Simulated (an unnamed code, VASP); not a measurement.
## N: VASP beside the unnamed code

INCAR

```
SYSTEM = N
  PREC = Accurate
  ENCUT = 520
  EDIFF = 1E-6
  ISMEAR = 0
  SIGMA = 0.05
  LREAL = .False.
  LASPH = .True.
  NELM = 60
  ALGO = Normal
  ISIF = 2
  LWAVE = .False.
  LCHARG = .False.
  GGA = B5
  ALDAX = 1.0
  AGGAX = 1.0
  AGGAC = 1.0
  ALDAC = 0.0
  NBANDS = 30
```

The input KPOINTS:

```
regular mesh
0
Gamma
  5 5 5
  0 0 0
```

POSCAR

```
N
1.0
    5.8151017200      0.0000000000      0.0000000000
    0.0000000000      5.8151017200      0.0000000000
    0.0000000000      0.0000000000      5.8151017200
N
8
Direct
    0.0458611400      0.4541388600      0.5458611400
    0.4541388600      0.5458611400      0.0458611400
    0.5458611400      0.0458611400      0.4541388600
    0.9541388600      0.9541388600      0.9541388600
    0.9360985600      0.5639014400      0.4360985600
    0.5639014400      0.4360985600      0.9360985600
    0.4360985600      0.9360985600      0.5639014400
    0.0639014400      0.0639014400      0.0639014400
```

input.yaml

```yaml
crystal:
  lattice:
    - [5.81510172, 0.0, 0.0]
    - [0.0, 5.81510172, 0.0]
    - [0.0, 0.0, 5.81510172]
  atoms:
    - { symbol: "N", position: [0.04586114, 0.45413886, 0.54586114] }
    - { symbol: "N", position: [0.45413886, 0.54586114, 0.04586114] }
    - { symbol: "N", position: [0.54586114, 0.04586114, 0.45413886] }
    - { symbol: "N", position: [0.95413886, 0.95413886, 0.95413886] }
    - { symbol: "N", position: [0.93609856, 0.56390144, 0.43609856] }
    - { symbol: "N", position: [0.56390144, 0.43609856, 0.93609856] }
    - { symbol: "N", position: [0.43609856, 0.93609856, 0.56390144] }
    - { symbol: "N", position: [0.06390144, 0.06390144, 0.06390144] }
hamiltonian:
  xc: blyp
  pseudopotentials: { kind: paw }
kpoints:
  mp_grid: { grid: [5, 5, 5] }
  band_path:
    path:
      - [[0.0, 0.0, 0.0], [0.0, 0.5, 0.0], [0.5, 0.5, 0.0], [0.0, 0.0, 0.0], [0.5, 0.5, 0.5], [0.0, 0.5, 0.0]]
      - [[0.5, 0.5, 0.0], [0.5, 0.5, 0.5]]
    npoints: 10
scf:
  occupations: { method: gaussian, width: 0.05 }
  n_extra_bands: 20
output:
  forces: true
  stress: true
  eigenvalues: true
  fatbands: false
  write_density: true
  write_potential: true
  elf: true
  volumetric_format: npy
```

Alike in both runs: functional BLYP; k mesh 5 × 5 × 5; occupations gaussian, width 0.05 eV; no spin polarisation.

```csv
,VASP,unnamed code
version,VASP 6.6.1,unnamed code
potentials or method,"VASP PAW PBE potentials, release 64 (N)",unnamed-code PAW
plane-wave cutoff (eV),520,420
valence electrons in the cell,40,40
task,single point,band structure
```

```tsv
	VASP	unnamed code	unnamed code less VASP
gap on the k mesh at the Fermi level (eV)	7.49	7.54	+0.046
least direct gap on the mesh (eV)	7.51	7.56	+0.046
pressure (GPa)	1.2	-0.4	-1.62
rms of the force components (eV/Å)	0.410	0.466	+0.0561
```

VASP's potentials were made for PBE, not for BLYP. Atom by atom the forces differ by 0.876 eV/Å (rms over components). One of these differences is far larger than is usual between the two programs; its cause wasn't traced.

Noted on VASP's run: the standard files for N, O and F lose accuracy on very short bonds.

Cost of the runs:

|  | VASP | unnamed code |
| --- | --- | --- |
| wall time | not given | 6.7 s |
| run on | 1 core | 4 threads |
| processor | Intel Xeon Platinum 8259CL (Skylake/Cascade Lake) | Intel Xeon Platinum 8488C (Sapphire Rapids) |
| launch command | `mpirun -np 1 vasp_std > vasp.out` | `dft run input.yaml --threads 4 --pin off --max-ram 11264MiB --backend cpu --events-out ev --progress --plain --runs-dir out` |

Each time is that of a single run on a host shared with other jobs, which can slow it. A time includes anything else that the run computed. The unnamed code was a development build. These times show the scale of the cost.
